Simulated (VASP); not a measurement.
Set up this calculation in VASP 6.6.1, as the native input.

```
Task                   : single point
Functional             : PBE
Potentials or basis    : VASP PAW PBE potentials, release 64 (Pb_d, Se)
Cutoff                 : 520 eV
k mesh                 : 6 × 6 × 3
Occupations            : fermi-dirac, width 0.05 eV
Spin                   : no spin polarisation
Dipole correction      : no
Further INCAR settings : ALGO = Normal; EDIFF = 1e-06; NBANDS = 28
```

The structure of PbSe lies in POSCAR:

```
PbSe
1.0
    4.4729872793      0.0000000000      0.0000000000
   -0.0104467110      4.4729750800      0.0000000000
   -2.2312702840     -2.2364875401     12.1587223602
Pb Se
2 2
Direct
    0.8068400000      0.8073040000      0.6184430000
    0.1854540000      0.1998100000      0.3823760000
    0.2873320000      0.3231460000      0.6231940000
    0.6842660000      0.6998950000      0.3779650000
```

These files were run (other wordings do the same):

INCAR

```
ALGO     = Normal         # electronic algorithm
EDIFF    = 1E-6           # SCF threshold, eV
ENCUT    = 520            # plane-wave cutoff, eV
GGA      = PE             # functional
ISIF     = 2              # what is computed and relaxed
ISMEAR   = -1             # smearing method
LASPH    = True           # aspherical terms in the spheres
LCHARG   = False          # write CHGCAR
LREAL    = False          # projectors in reciprocal space
LWAVE    = False          # write WAVECAR
NBANDS   = 28             # bands
NELM     = 60             # most SCF steps
PREC     = Accurate       # precision mode
SIGMA    = 0.05           # smearing width, eV
```

KPOINTS

```
k-points
0
Gamma
  6 6 3
```

Potentials or basis: VASP PAW PBE potentials, release 64 (Pb_d, Se).

Launch:

```bash
$ cat potpaw_PBE.64/Pb_d/POTCAR potpaw_PBE.64/Se/POTCAR > POTCAR
$ mpirun -np 1 vasp_std > vasp.out
```

Results of the run:

```json
{
 "Largest force": "0.417 eV/Å",
 "Band gap on the k mesh": "1.56 eV"
}
```

Caveat: there is no dipole correction, which matters where the two faces differ; spin-orbit coupling is left out, which moves the levels of the heavy elements.

Wall time 11 min on 1 thread of Intel Xeon 8259CL, on a shared host, peak memory 0.55 GiB.
